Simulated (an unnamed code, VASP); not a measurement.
## TiAl2: VASP beside the unnamed code

```xyz
6
Lattice="1.9868 -5.9692 0.0021 2.0411 5.9870 0.0551 0.0583 0.0176 4.1239" Properties=species:S:1:pos:R:3 pbc="T T T"
Ti    2.0270   -1.7592    0.0320
Ti    2.0157    1.7806    0.0652
Al    0.0397    0.0047    0.0774
Al    2.0096   -3.8601    2.1060
Al    2.0332    4.0241    2.1326
Al    2.0135    0.0118    2.0348
```

Change from the starting cell: kmesh displaced: [1, 1, 1] Gamma-centred.

Alike in both runs: task single point; functional r2SCAN; k mesh 1 × 1 × 1; occupations gaussian, width 0.1 eV; no spin polarisation.

```csv
,VASP,unnamed code
version,VASP 6.6.1,unnamed code
potentials or method,"VASP PAW PBE potentials, release 64 (Ti_sv, Al), cutoff 520 eV","scalar-relativistic, plane waves, PAW"
valence electrons in the cell,36,36
```

|  | VASP | unnamed code | unnamed code less VASP |
| --- | --- | --- | --- |
| gap on the k mesh at the Fermi level (eV) | 1.11 | 1.11 | +0.001 |
| least direct gap on the mesh (eV) | 1.11 | 1.11 | +0.001 |
| pressure (GPa) | -3.5 | -3.5 | +0.01 |
| traceless stress, the component that is largest in VASP (GPa) | -24.43 | -24.35 | +0.080 |
| rms of the force components (eV/Å) | 0.938 | 0.945 | +0.0069 |

VASP's potentials were made for PBE, not for r2SCAN. Atom by atom the forces differ by 0.008 eV/Å (rms over components). The functional is the same, so the differences come from potentials, cutoffs and numerics.

The k mesh is coarse, so the values compare programs but aren't converged.

Cost of the runs:

- unnamed code: 11 s of wall time on 1 thread of an Arm Neoverse V1, started by `dft run input.yaml --threads 1 --pin off --max-ram 2560MiB --backend cpu --events-out ev --progress --plain --runs-dir out`.

Each time is that of a single run on a shared host, so it is rough. A run may also have computed things that aren't shown. The unnamed code was a development build.
